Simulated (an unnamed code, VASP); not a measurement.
HC6 in VASP and in the unnamed code

```
CELL_PARAMETERS angstrom
4.88891 0.00000 0.00000
-1.22223 8.78428 0.00000
0.00000 0.00000 22.74730
ATOMIC_POSITIONS crystal
C 0.01936 0.07744 0.17585
C 0.51936 0.07744 0.17585
C 0.27420 0.09680 0.20595
C 0.77420 0.09680 0.20595
C 0.28388 0.13552 0.26617
C 0.78388 0.13552 0.26617
C 0.03862 0.15447 0.29549
C 0.53862 0.15447 0.29549
C 0.04882 0.19529 0.35836
C 0.54882 0.19529 0.35836
C 0.30311 0.21243 0.38454
C 0.80311 0.21243 0.38454
H 0.04882 0.04589 0.46060
H 0.04882 0.34468 0.46060
```

Alike in both runs: task single point; functional LDA; k mesh 6 × 3 × 1; occupations gaussian, width 0.1 eV; no spin polarisation.

|  | VASP | unnamed code |
| --- | --- | --- |
| version | VASP 6.6.1 | unnamed code |
| potentials or method | VASP PAW LDA potentials, release 64 (C, H) | scalar-relativistic, plane waves, PAW |
| plane-wave cutoff (eV) | 520 | 420 |
| valence electrons in the cell | 50 | 50 |

```tsv
	VASP	unnamed code	unnamed code less VASP
gap on the k mesh at the Fermi level (eV)	none	none	-
rms of the force components (eV/Å)	1.104	1.110	+0.0065
```

The unnamed code warns that its potentials were made for another functional, while VASP's fit it. LDA's correlation is that of Perdew and Zunger in VASP and of Perdew and Wang (1992) in the unnamed code. Atom by atom the forces differ by 0.026 eV/Å (rms over components). A gap of «none» marks a metal or a gap that the smearing closes.

Run times:

- unnamed code: 86 s of wall time on 1 thread of an Arm Neoverse N1, started by `dft run input.yaml --threads 1 --pin off --max-ram 3072MiB --backend cpu --events-out ev --progress --plain --runs-dir out`.

Each time is that of a single run on a host shared with other jobs, which can slow it. A run may also have computed things that aren't shown. The unnamed code was a development build.
